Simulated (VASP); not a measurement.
# InTe3Mo (Pm-3m) in VASP: notebook

Runs on InTe3Mo. Level: PBE. Tasks: single point, relaxation of cell and atoms.

Everything below comes from runs of VASP 6.6.1. Logs are shortened: lines on timing, memory, paths and dates and some standing lists are left out, and cuts for length are marked.

## 1. The cell of the first run

It takes space group Pm-3m (No. 221, cubic). The conventional cell has a = 5.378 Å, b = 5.378 Å, c = 5.378 Å, α = 90.00°, β = 90.00°, γ = 90.00°. In (site symmetry m-3m) has 12 Te at 3.80 Å and 8 Mo at 4.66 Å within 5.0 Å. Te (site symmetry 4/mmm) has 2 Mo at 2.69 Å within 3.5 Å. Within 3.5 Å of Mo (site symmetry m-3m) lie 6 Te at 2.69 Å.

The cell was generated, and may not be a known phase.

## 2. Single point, PBE

The input, INCAR:

```
ALGO     = Normal         # electronic algorithm
EDIFF    = 1E-6           # SCF threshold, eV
ENCUT    = 500            # plane-wave cutoff, eV
GGA      = PE             # functional
GGA_COMPAT= F            
ISIF     = 2              # what is computed and relaxed
ISMEAR   = 0              # smearing method
LASPH    = T              # aspherical terms in the spheres
LCHARG   = F              # write CHGCAR
LREAL    = F              # projectors in reciprocal space
LWAVE    = F              # write WAVECAR
NBANDS   = 30             # bands
NELM     = 120            # most SCF steps
PREC     = Accurate       # precision mode
SIGMA    = 0.1            # smearing width, eV
```

The input, KPOINTS:

```
k-points
0
Gamma
  4 4 4
```

The input, POSCAR:

```
InTe3Mo
1.0
    5.3781752827      0.0000000000      0.0000000000
    0.0000000000      5.3781752827      0.0000000000
    0.0000000000      0.0000000000      5.3781752827
In Te Mo
1 3 1
Direct
    0.5000000000      0.5000000000      0.5000000000
    0.5000000000      0.0000000000      0.0000000000
    0.0000000000      0.5000000000      0.0000000000
    0.0000000000      0.0000000000      0.5000000000
    0.0000000000      0.0000000000      0.0000000000
```

Potentials or basis: VASP PAW PBE potentials, release 64 (In_d, Te, Mo_sv).

Command:

```
cat potpaw_PBE.64/In_d/POTCAR potpaw_PBE.64/Te/POTCAR potpaw_PBE.64/Mo_sv/POTCAR > POTCAR
mpirun -np 1 vasp_std > vasp.out
```

OUTCAR:

```text
EDIFF = 1E-6
   ENCUT = 500
   GGA = PE
   ISIF = 2
   ISMEAR = 0
   LASPH = T
   LREAL = F
   NELM = 120
   PREC = Accurate

 ion  position               nearest neighbor table
   1  0.500  0.500  0.500-   2 3.80   3 3.80   4 3.80   2 3.80   3 3.80   2 3.80   4 3.80   2 3.80
                             3 3.80   4 3.80   3 3.80   4 3.80
   2  0.500  0.000  0.000-   5 2.69   5 2.69   1 3.80   1 3.80   1 3.80   1 3.80
   3  0.000  0.500  0.000-   5 2.69   5 2.69   1 3.80   1 3.80   1 3.80   1 3.80
   4  0.000  0.000  0.500-   5 2.69   5 2.69   1 3.80   1 3.80   1 3.80   1 3.80
   5  0.000  0.000  0.000-   2 2.69   3 2.69   4 2.69   4 2.69   3 2.69   2 2.69

  LATTYP: Found a simple cubic cell.
 ALAT       =     5.3781752827

  Lattice vectors:

 A1 = (   5.3781752827,   0.0000000000,   0.0000000000)
 A2 = (   0.0000000000,   5.3781752827,   0.0000000000)
 A3 = (   0.0000000000,   0.0000000000,   5.3781752827)

Analysis of symmetry for initial positions (statically):
=====================================================================
 Subroutine PRICEL returns:
 Original cell was already a primitive cell.

 Routine SETGRP: Setting up the symmetry group for a
 simple cubic supercell.

 Subroutine GETGRP returns: Found 48 space group operations
 (whereof 48 operations were pure point group operations)
 out of a pool of 48 trial point group operations.

The static configuration has the point symmetry O_h .

Analysis of symmetry for dynamics (positions and initial velocities):
=====================================================================
 Subroutine PRICEL returns:
 Original cell was already a primitive cell.

 Routine SETGRP: Setting up the symmetry group for a
 simple cubic supercell.

 Subroutine GETGRP returns: Found 48 space group operations
 (whereof 48 operations were pure point group operations)
 out of a pool of 48 trial point group operations.

The dynamic configuration has the point symmetry O_h .

 Subroutine INISYM returns: Found 48 space group operations
 (whereof 48 operations are pure point group operations),
 and found     1 'primitive' translations

----------------------------------------------------------------------------------------

                                     Primitive cell

  volume of cell :     155.5625

  direct lattice vectors                    reciprocal lattice vectors
     5.378175283  0.000000000  0.000000000     0.185936669  0.000000000  0.000000000
     0.000000000  5.378175283  0.000000000     0.000000000  0.185936669  0.000000000
[... 79 lines left out ...]
   NSW    =      0    number of steps for IOM
   IBRION =     -1    ionic relax: 0-MD 1-quasi-New 2-CG
   NFREE  =      0    steps in history (QN), initial steepest desc. (CG)
   ISIF   =      2    stress and relaxation
   ISYM   =      2    0-nonsym 1-usesym 2-fastsym
   POTIM  = 0.5000    time-step for ionic-motion
   TEBEG  =    0.0;   TEEND  =   0.0 temperature during run
   PSTRESS=    0.0 pullay stress
   NELECT =      45.0000    total number of electrons
   NUPDOWN=      -1.0000    fix difference up-down
   EMIN   =  10.00;   EMAX   =-10.00  energy-range for DOS
   EFERMI =   0.00;   METHOD = LEGACY
   ISMEAR =     0;   SIGMA  =   0.10  broadening in eV -4-tet -1-fermi 0-gaus
   EFERMI_NEDOS =   21; number of points for ismear=-14 and -15
   IALGO  =     38    algorithm
   IMIX   =      4    mixing-type and parameters
     AMIX     =   0.40;   BMIX     =  1.00
     AMIX_MAG =   1.60;   BMIX_MAG =  1.00
  volume/ion in A,a.u.               =      31.11       209.96
  Fermi-wavevector in a.u.,A,eV,Ry     =   1.082706  2.046018 15.949473  1.172253
  Thomas-Fermi vector in A             =   2.218755
   LORBIT       =      0    0 simple, 1 ext, 2 COOP (PROOUT), +10 PAW based schemes
   GGA     = PE    functional components
   LHFCALC =     F    Hartree Fock is set to
   AEXX    =    0.0000 exact exchange contribution
   IVDW    =     0    specifies the selected vdW correction
   LEPSILON=     F    determine dielectric tensor
   LRPA    =     F    only Hartree local field effects (RPA)
 non-spin polarized calculation
 Gauss-broadening in eV      SIGMA  =   0.10
  energy-cutoff  :      500.00
  volume of cell :      155.56
 maximum number of plane-waves:      3974
 NGX is ok and might be reduce to    40

 number of electron      45.0000002 magnetization

 Free energy of the ion-electron system (eV)
  ---------------------------------------------------
  ext. energy  EPLUGINS =         0.00000000
  ---------------------------------------------------
  free energy    TOTEN  =       -21.51388193 eV

  energy without entropy =      -21.48969004  energy(sigma->0) =      -21.50178598

 E-fermi :   6.0335     XC(G=0):  -9.4147

 val. band max:        5.9377748978   @ k =   0.2500   0.2500   0.2500
 cond. band min:       6.0696949698   @ k =   0.0000   0.0000   0.0000
 fundamental gap:      0.1319200720
 Fermi energy:         6.0334874642

 k-point     1 :       0.0000    0.0000    0.0000
  band No.  band energies     occupation
      1     -55.5419      2.00000
      2     -29.6628      2.00000
      3     -29.6628      2.00000
      4     -29.6628      2.00000
      5      -8.5244      2.00000
      6      -8.5244      2.00000
[... 319 lines left out ...]
     29      11.1757      0.00000
     30      11.1757      0.00000

------------------------ aborting loop because EDIFF is reached ----------------------------------------

  FORCE on cell =-STRESS in cart. coord.  units (eV):
  Direction    XX          YY          ZZ          XY          YZ          ZX
  --------------------------------------------------------------------------------------
  -------------------------------------------------------------------------------------
  Total        0.1337896      0.1337896      0.1337896      0.0000000      0.0000000     -0.0000000
  in kB        1.3779328      1.3779328      1.3779328      0.0000000      0.0000000     -0.0000000
  external PRESSURE =       1.3779328 kB  Pullay stress =       0.0000000 kB

 VOLUME and BASIS-vectors are now :
 -----------------------------------------------------------------------------
  energy-cutoff  :      500.00
  volume of cell :      155.56
      direct lattice vectors                 reciprocal lattice vectors
     5.378175283  0.000000000  0.000000000     0.185936669  0.000000000  0.000000000
     0.000000000  5.378175283  0.000000000     0.000000000  0.185936669  0.000000000
     0.000000000  0.000000000  5.378175283     0.000000000  0.000000000  0.185936669

 POSITION                                       TOTAL-FORCE (eV/Angst)
 -----------------------------------------------------------------------------------
      2.68909      2.68909      2.68909         0.000000      0.000000      0.000000
      2.68909      0.00000      0.00000         0.000000      0.000000      0.000000
      0.00000      2.68909      0.00000         0.000000      0.000000      0.000000
      0.00000      0.00000      2.68909         0.000000      0.000000      0.000000
      0.00000      0.00000      0.00000         0.000000      0.000000      0.000000
 -----------------------------------------------------------------------------------
    total drift:                               -0.000000      0.000000     -0.000000

  FREE ENERGIE OF THE ION-ELECTRON SYSTEM (eV)
  ---------------------------------------------------
  free  energy   TOTEN  =       -21.5138819287 eV

  energy  without entropy=      -21.4896900356  energy(sigma->0) =      -21.50178598
```

OSZICAR:

```text
N       E                     dE             d eps       ncg     rms          rms(c)
DAV:   1     0.392305694998E+03    0.39231E+03   -0.18784E+04   608   0.138E+03
DAV:   2     0.152148300282E+02   -0.37709E+03   -0.36230E+03   630   0.376E+02
DAV:   3    -0.210590997674E+02   -0.36274E+02   -0.34513E+02   778   0.113E+02
DAV:   4    -0.225404531033E+02   -0.14814E+01   -0.14524E+01   688   0.219E+01
DAV:   5    -0.226064432496E+02   -0.65990E-01   -0.65938E-01   878   0.533E+00    0.142E+01
DAV:   6    -0.237523890215E+02   -0.11459E+01   -0.24108E+01   618   0.156E+01    0.146E+01
DAV:   7    -0.216302807352E+02    0.21221E+01   -0.16491E+01   624   0.133E+01    0.510E+00
DAV:   8    -0.215216472404E+02    0.10863E+00   -0.53606E-01   674   0.354E+00    0.134E+00
DAV:   9    -0.215142641301E+02    0.73831E-02   -0.82474E-02   682   0.131E+00    0.630E-01
DAV:  10    -0.215139767933E+02    0.28734E-03   -0.69463E-03   676   0.581E-01    0.204E-01
DAV:  11    -0.215138975769E+02    0.79216E-04   -0.12352E-03   674   0.201E-01    0.657E-02
DAV:  12    -0.215138822983E+02    0.15279E-04   -0.15876E-04   804   0.731E-02    0.436E-02
DAV:  13    -0.215138819287E+02    0.36953E-06   -0.75198E-06   764   0.147E-02
   1 F= -.21513882E+02 E0= -.21501786E+02  d E =-.241919E-01
```

Wall time 50 s (1 thread of Intel Xeon 8481C, shared host); peak memory 0.27 GiB.

What came out:

* Free energy: -21.5139 eV
* Pressure: 0.1 GPa
* Band gap on the k mesh: zero (an odd number of electrons rules out a gap without spin polarisation)

Levels at points of the mesh, in eV from the Fermi level:
```csv
k point,band 18,band 19,band 20,band 21,band 22,band 23,band 24,band 25,band 26,band 27
"(0.00, 0.00, 0.00)",-1.47,-1.47,-1.09,-1.09,-1.09,-0.42,-0.42,-0.42,0.04,0.04
"(0.50, 0.00, 0.00)",-3.23,-1.66,-1.45,-0.62,-0.45,-0.45,0.07,0.47,0.47,0.79
"(0.50, 0.50, 0.00)",-2.64,-2.55,-2.36,-2.36,0.52,0.65,0.74,0.74,0.82,1.40
"(0.50, 0.50, 0.50)",-4.21,-4.21,0.06,0.06,0.06,0.55,0.55,0.55,4.65,4.65
```

Caveat: spin-orbit coupling is left out, which moves the levels of the heavy elements; an odd number of electrons without spin polarisation forces a metal; a magnetic or distorted state may lie lower.

## 3. Relaxation of cell and atoms, PBE

This run uses another cell than the first one, of 35.88 Å³/atom.

The input, INCAR:

```
ALGO = Normal
EDIFF = 1E-7
EDIFFG = -0.04
ENCUT = 500
GGA = PE
GGA_COMPAT = False
IBRION = 2
ISIF = 3
ISMEAR = 0
LASPH = True
LCHARG = False
LREAL = False
LWAVE = False
NELM = 120
NELMIN = 4
NSW = 90
PREC = Accurate
SIGMA = 0.1
```

KPOINTS is that of step 2.

POSCAR: that of step 2 with these lines changed.

```diff
@@ -2,5 +2,5 @@
 1.0
-    5.3781752827      0.0000000000      0.0000000000
-    0.0000000000      5.3781752827      0.0000000000
-    0.0000000000      0.0000000000      5.3781752827
+    5.6397999600      0.0000000000      0.0000000000
+    0.0000000000      5.6397999600      0.0000000000
+    0.0000000000      0.0000000000      5.6397999600
 In Te Mo
```

Potentials or basis: VASP PAW PBE potentials, release 64 (In_d, Te, Mo_sv).

Command:

```
cat potpaw_PBE.64/In_d/POTCAR potpaw_PBE.64/Te/POTCAR potpaw_PBE.64/Mo_sv/POTCAR > POTCAR
mpirun -np 1 vasp_std > vasp.out
```

It took 3.6 min on 1 thread of Intel Xeon 8481C, shared host; peak memory 0.29 GiB.

It converged, with:

```yaml
Free_energy: -21.5171 eV
Relaxed_volume: 31.15 Å³/atom
Relaxed_cell: a = 5.381 Å, b = 5.381 Å, c = 5.381 Å, α = 90.00°, β = 90.00°, γ = 90.00°
Space_group_after_relaxing_to_0.1_Å: Pm-3m (No. 221)
Energy_gained_by_relaxing: 84.6 meV/atom
Ionic_steps: 3
Pressure_after_relaxing: 0.0 GPa
Band_gap_on_the_k_mesh: zero (an odd number of electrons rules out a gap without spin polarisation)
```

The path:
```
step  energy change (eV)  largest force (eV/Å)  pressure (GPa)  volume (Å³)
   1              0.0000                0.0000           -5.04       179.39
   2             -0.4051                0.0000            1.44       151.63
   3             -0.4232                0.0000            0.00       155.77
```

Final structure:
```
CELL_PARAMETERS angstrom
5.38055 0.00000 0.00000
0.00000 5.38055 0.00000
0.00000 0.00000 5.38055
ATOMIC_POSITIONS crystal
In 0.50000 0.50000 0.50000
Te 0.50000 0.00000 0.00000
Te 0.00000 0.50000 0.00000
Te 0.00000 0.00000 0.50000
Mo 0.00000 0.00000 0.00000
```

Levels at points of the mesh, in eV from the Fermi level:
| k point | band 20 | band 21 | band 22 | band 23 | band 24 | band 25 |
| --- | --- | --- | --- | --- | --- | --- |
| (0.00, 0.00, 0.00) | -1.09 | -1.09 | -1.09 | -0.42 | -0.42 | -0.42 |
| (0.50, 0.00, 0.00) | -1.44 | -0.63 | -0.45 | -0.45 | 0.07 | 0.47 |
| (0.50, 0.50, 0.00) | -2.36 | -2.36 | 0.52 | 0.65 | 0.74 | 0.74 |
| (0.50, 0.50, 0.50) | 0.06 | 0.06 | 0.06 | 0.55 | 0.55 | 0.55 |

Caveat: the highest band is partly filled, so the run has too few bands; spin-orbit coupling is left out, which moves the levels of the heavy elements; an odd number of electrons without spin polarisation forces a metal; a magnetic or distorted state may lie lower.

## 4. Single point, PBE, collinear spin

The input, INCAR:

```
SYSTEM = InTe3Mo
ALGO = Normal
EDIFF = 1E-6
ENCUT = 500
GGA = PE
GGA_COMPAT = .False.
ISIF = 2
ISMEAR = 0
ISPIN = 2
LASPH = .True.
LCHARG = .False.
LMAXMIX = 4
LORBIT = 11
LREAL = .False.
LWAVE = .False.
MAGMOM = 0 0 0 0 1
NBANDS = 34
NELM = 200
PREC = Accurate
SIGMA = 0.1
```

The input, KPOINTS:

```
k-points
0
Gamma
  4 4 4
  0 0 0
```

POSCAR: that of step 3 with these lines changed.

```diff
@@ -2,5 +2,5 @@
 1.0
-    5.6397999600      0.0000000000      0.0000000000
-    0.0000000000      5.6397999600      0.0000000000
-    0.0000000000      0.0000000000      5.6397999600
+    5.3781752827      0.0000000000      0.0000000000
+    0.0000000000      5.3781752827      0.0000000000
+    0.0000000000      0.0000000000      5.3781752827
 In Te Mo
```

Command:

```
cat potpaw_PBE.64/In_d/POTCAR potpaw_PBE.64/Te/POTCAR potpaw_PBE.64/Mo_sv/POTCAR > POTCAR
mpirun -np 1 vasp_std > vasp.out
```

It took 2.9 min on 1 thread of Intel Xeon 8481C, shared host; peak memory 0.33 GiB.

The run converged. Its results:

* Free energy: -21.5187 eV
* Pressure: 0.6 GPa
* Net moment: 0.84 μB per cell
* Site moments: In +0.01; Te -0.03; Mo +0.80 μB
* Valence electrons inside the program's atomic spheres: In 11.17; Te 3.39; Mo 12.33

Levels at points of the mesh, in eV from the Fermi level:
Spin up:
| k point | band 20 | band 21 | band 22 | band 23 | band 24 | band 25 |
| --- | --- | --- | --- | --- | --- | --- |
| (0.00, 0.00, 0.00) | -1.03 | -1.03 | -1.03 | -0.37 | -0.37 | -0.37 |
| (0.50, 0.00, 0.00) | -1.61 | -0.57 | -0.38 | -0.38 | -0.08 | 0.32 |
| (0.50, 0.50, 0.00) | -2.31 | -2.31 | 0.52 | 0.59 | 0.61 | 0.61 |
| (0.50, 0.50, 0.50) | -0.14 | -0.14 | -0.14 | 0.62 | 0.62 | 0.62 |
Spin down:
```tsv
k point	band 18	band 19	band 20	band 21	band 22	band 23	band 24	band 25	band 26	band 27
(0.00, 0.00, 0.00)	-1.13	-1.13	-1.04	-1.04	-1.04	-0.36	-0.36	-0.36	0.31	0.31
(0.50, 0.00, 0.00)	-3.08	-1.60	-1.11	-0.57	-0.39	-0.39	0.35	0.75	0.75	0.94
(0.50, 0.50, 0.00)	-2.58	-2.41	-2.30	-2.30	0.57	0.91	1.01	1.01	1.11	1.47
(0.50, 0.50, 0.50)	-4.04	-4.04	0.38	0.38	0.38	0.60	0.60	0.60	4.74	4.74
```

Caveat: spin-orbit coupling is left out, which moves the levels of the heavy elements.

## 5. Overview

| task | spin | cell | gap on the mesh (eV) | pressure (GPa) |
| --- | --- | --- | --- | --- |
| single point | off | a = 5.378 Å, 5 atoms | none | 0.1 |
| relaxation of cell and atoms | off | relaxed from a = 5.640 Å, 5 atoms | none | 0.0 |
| single point | collinear | a = 5.378 Å, 5 atoms | none | 0.6 |

Alike in all rows: level PBE; potentials or basis VASP PAW PBE potentials, release 64 (In_d, Te, Mo_sv); k mesh 4 × 4 × 4; cutoff (eV) 500; smearing gaussian 0.1 eV.

Caveats: spin-orbit coupling is left out, which moves the levels of the heavy elements; an odd number of electrons without spin polarisation forces a metal (at least some runs); a magnetic or distorted state may lie lower (at least some runs); the highest band is partly filled, so the run has too few bands (at least some runs).

Absolute energies hang on the potentials; compare differences alone.

The gap in the log of VASP goes by the Fermi energy; the results here count the filled bands.